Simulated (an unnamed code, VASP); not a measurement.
# SiC in VASP and in the unnamed code

The input POSCAR:

```
SiC
1.0
    0.0000000000      2.5096996737      1.6313047879
    2.5096996737      0.0000000000      1.6313047879
    2.5096996737      2.5096996737      0.0000000000
Si C
1 1
Direct
    0.0000000000      0.0000000000      0.0000000000
    0.7500000000      0.7500000000      0.7500000000
```

File INCAR.step1:

```
SYSTEM = SiC
ALGO     = Normal         ! electronic algorithm
EDIFF    = 1E-4           ! SCF threshold, eV
ENCUT    = 520            ! plane-wave cutoff, eV
GGA      = PE             ! functional
ISMEAR   = 0              ! smearing method
LASPH    = .True.         ! aspherical terms in the spheres
LCHARG   = .False.        ! write CHGCAR
LREAL    = .False.        ! projectors in reciprocal space
LWAVE    = .True.         ! write WAVECAR
NBANDS   = 11             ! bands
NELM     = 100            ! most SCF steps
PREC     = Accurate       ! precision mode
SIGMA    = 0.05           ! smearing width, eV
```

File INCAR.step2:

```
SYSTEM = SiC
ALGO     = Normal         ! electronic algorithm
EDIFF    = 1E-6           ! SCF threshold, eV
ENCUT    = 520            ! plane-wave cutoff, eV
ISIF     = 2              ! what is computed and relaxed
ISMEAR   = 0              ! smearing method
ISTART   = 1            
LASPH    = .True.         ! aspherical terms in the spheres
LCHARG   = .False.        ! write CHGCAR
LMIXTAU  = .True.       
LREAL    = .False.        ! projectors in reciprocal space
LWAVE    = .False.        ! write WAVECAR
METAGGA  = R2SCAN         ! meta-GGA
NBANDS   = 11             ! bands
NELM     = 100            ! most SCF steps
PREC     = Accurate       ! precision mode
SIGMA    = 0.05           ! smearing width, eV
```

File KPOINTS:

```
k-points
0
Gamma
  12 12 12
  0 0 0
```

Input for the unnamed code:

```yaml
crystal:
  lattice:
    - [0.0, 2.5096996737, 1.6313047879]
    - [2.5096996737, 0.0, 1.6313047879]
    - [2.5096996737, 2.5096996737, 0.0]
  atoms:
    - { symbol: Si, position: [0.0, 0.0, 0.0] }
    - { symbol: C, position: [0.75, 0.75, 0.75] }
basis:
  ecutwfc: 500
kpoints:
  mp_grid: { grid: [12, 12, 12] }
hamiltonian:
  xc: r2scan
scf:
  occupations: { method: gaussian, width: 0.05 }
output:
  forces: true
  stress: true
  eigenvalues: true
```

Alike in both runs: task single point; functional r2SCAN; k mesh 12 × 12 × 12; occupations gaussian, width 0.05 eV; no spin polarisation.

|  | VASP | unnamed code |
| --- | --- | --- |
| version | VASP 6.6.1 | unnamed code |
| potentials or method | VASP PAW PBE potentials, release 64 (Si, C) | scalar-relativistic, plane waves, PAW |
| plane-wave cutoff (eV) | 520 | 500 |
| valence electrons in the cell | 8 | 8 |

The unnamed code gave:

| Item | Value |
| --- | --- |
| gap on the k mesh at the Fermi level (eV) | none |
| pressure (GPa) | -11.5 |
| traceless stress, the component that is largest in VASP (GPa) | 40.91 |

Task: Which values does VASP return?

Result: gap on the k mesh at the Fermi level (eV): none; pressure (GPa): -11.5; traceless stress, the component that is largest in VASP (GPa): 41.05.

VASP's potentials were made for PBE, not for r2SCAN. A gap of «none» marks a metal or a gap that the smearing closes.

How long it took:

- unnamed code: 6.9 s of wall time on 1 thread of an Intel Xeon at 2.7 GHz, started by `dft run input.yaml --threads 1 --pin off --max-ram 2560MiB --backend cpu --events-out ev --progress --plain --runs-dir out`.

Each time is that of a single run on a shared host, so it is rough. A time includes anything else that the run computed. The unnamed code was a development build.
